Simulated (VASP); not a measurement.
A run of VASP 6.6.1:

File INCAR:

```
ALGO = Normal ; EDIFF = 1E-6
ENCUT = 520 ; GGA = PE
ISIF = 2 ; ISMEAR = 0
LASPH = T ; LCHARG = F
LREAL = F ; LWAVE = F
NBANDS = 59 ; NELM = 100
PREC = Accurate ; SIGMA = 0.2
```

File KPOINTS:

```
k-points
0
Gamma
  6 6 2
```

POSCAR

```
Zr3W4Se
1.0
    3.2473024364      0.0000000000      0.0000000000
    0.0000000000      3.2473024364      0.0000000000
    0.0000000000      0.0000000000     14.0884871005
Zr W Se
3 4 1
Direct
    0.0000000000      1.0000000000      0.5000000000
    0.5000000000      0.5000000000      0.8645298669
    0.5000000000      0.5000000000      0.1354701331
    1.0000000000      0.0000000000      0.2697394301
    0.5000000000      0.5000000000      0.3713693428
    0.5000000000      0.5000000000      0.6286306572
    0.0000000000      0.0000000000      0.7302605699
    0.0000000000      0.0000000000      0.0000000000
```

Potentials or basis: VASP PAW PBE potentials, release 64 (Zr_sv, W_sv, Se).

Command:

```bash
$ cat potpaw_PBE.64/Zr_sv/POTCAR potpaw_PBE.64/W_sv/POTCAR potpaw_PBE.64/Se/POTCAR > POTCAR
$ mpirun -np 1 vasp_std > vasp.out
```

Hardware: 1 thread of Intel(R) Xeon(R) 6975P-C (Granite Rapids), on a shared host.

Problem. How long does it take, and how much memory?

Solution. Wall time 110 s on 1 thread of Intel(R) Xeon(R) 6975P-C (Granite Rapids), with other jobs on the host, peak memory 0.33 GiB. Counts: scf iterations 20, k points 20.
